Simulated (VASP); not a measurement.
Runs of VASP 6.6.1 on CdI2. The structure is that of space group P-3m1 (No. 164), or close to it. The cells are those of the table. 

| cell | gap on the mesh (eV) | pressure (GPa) | largest force (eV/Å) |
| --- | --- | --- | --- |
| a = 4.172, b = 4.172, c = 6.743 Å, angles 90.0, 90.0, 120.0°, 3 atoms | 2.47 | 4.2 | 0.46 |
| a = 4.341, b = 4.341, c = 7.015 Å, angles 90.0, 90.0, 120.0°, 3 atoms | 2.29 | (b) | 0.20 |
| a = 4.300, b = 4.300, c = 6.949 Å, angles 90.0, 90.0, 120.0°, 3 atoms | (c) | (a) | 0.07 |
| a = 4.258, b = 4.258, c = 6.882 Å, angles 90.0, 90.0, 120.0°, 3 atoms | 2.42 | 1.6 | 0.08 |
| a = 4.216, b = 4.216, c = 6.813 Å, angles 90.0, 90.0, 120.0°, 3 atoms | 2.45 | 2.8 | 0.26 |

Alike in all rows: task single point; level PBE; potentials or basis VASP PAW PBE potentials, release 64 (Cd, I); no spin polarisation; k mesh 5 × 5 × 3; cutoff (eV) 500; smearing fermi-dirac 0.01 eV.

**Question.** Fill in the values left out.

**Answer.** (a) 0.6; (b) -0.2; (c) 2.38.

Caveats: spin-orbit coupling is left out, which moves the levels of the heavy elements; this functional lacks dispersion, which binds layers or chains, so the pressure and a relaxed spacing across them are unreliable; the cell stands under pressure (at least some runs).

A k mesh can miss the band edges, and the runs leave out spin-orbit coupling on Cd, I.

Run times: 5 timed runs behind this (PBE single point; inputs of 3 atoms) took 17 to 20 s of wall time each (median 18 s), on one MPI rank of AMD EPYC 7R13 (Zen 3). Launch command: `mpirun -np 1 vasp_std > vasp.out`. The hosts were shared, so the times are rough.
